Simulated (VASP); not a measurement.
Wanted: the native input for a VASP 6.6.1 run.

```yaml
Task: single point
Functional: PBE
Potentials_or_basis: VASP PAW PBE potentials, release 64 (Ga_d, P)
Cutoff: 520 eV
k_mesh: 12 × 12 × 12
Occupations: gaussian, width 0.34 eV
Spin: no spin polarisation
Dipole_correction: no
Further_INCAR_settings: ALGO = Normal; EDIFF = 1e-06; NBANDS = 26
```

The structure of GaP lies in POSCAR:

```
GaP
1.0
    1.9430151755      1.1218003346      6.4308101003
   -1.9430151755      1.1218003346      6.4308101003
    0.0000000000     -2.2436006692      6.4308101003
Ga P
2 2
Direct
    0.4353720000      0.4353720000      0.4353720000
    0.5646280000      0.5646280000      0.5646280000
    0.0573890000      0.0573890000      0.0573890000
    0.9426110000      0.9426110000      0.9426110000
```

These files were run (other wordings do the same):

INCAR

```
SYSTEM = GaP
  ALGO = Normal
  EDIFF = 1E-6
  ENCUT = 520
  GGA = PE
  ISIF = 2
  ISMEAR = 0
  LASPH = .TRUE.
  LCHARG = .FALSE.
  LREAL = .FALSE.
  LWAVE = .FALSE.
  NBANDS = 26
  NELM = 100
  PREC = Accurate
  SIGMA = 0.34
```

KPOINTS

```
k-points
0
G
  12 12 12
  0 0 0
```

Potentials or basis: VASP PAW PBE potentials, release 64 (Ga_d, P).

Run with:

```console
$ cat potpaw_PBE.64/Ga_d/POTCAR potpaw_PBE.64/P/POTCAR > POTCAR
$ mpirun -np 1 vasp_std > vasp.out
```

Results of the run:

```yaml
Pressure: 0.0 GPa
Largest_force: 0.057 eV/Å
Band_gap_on_the_k_mesh: 0.84 eV (least direct gap 1.12 eV)
```

Caveat: so wide a smearing shifts energies and pressures.

It took 11 min on 1 thread of Intel(R) Xeon(R) Platinum 8488C (Sapphire Rapids), on a shared host, peak memory 0.63 GiB.
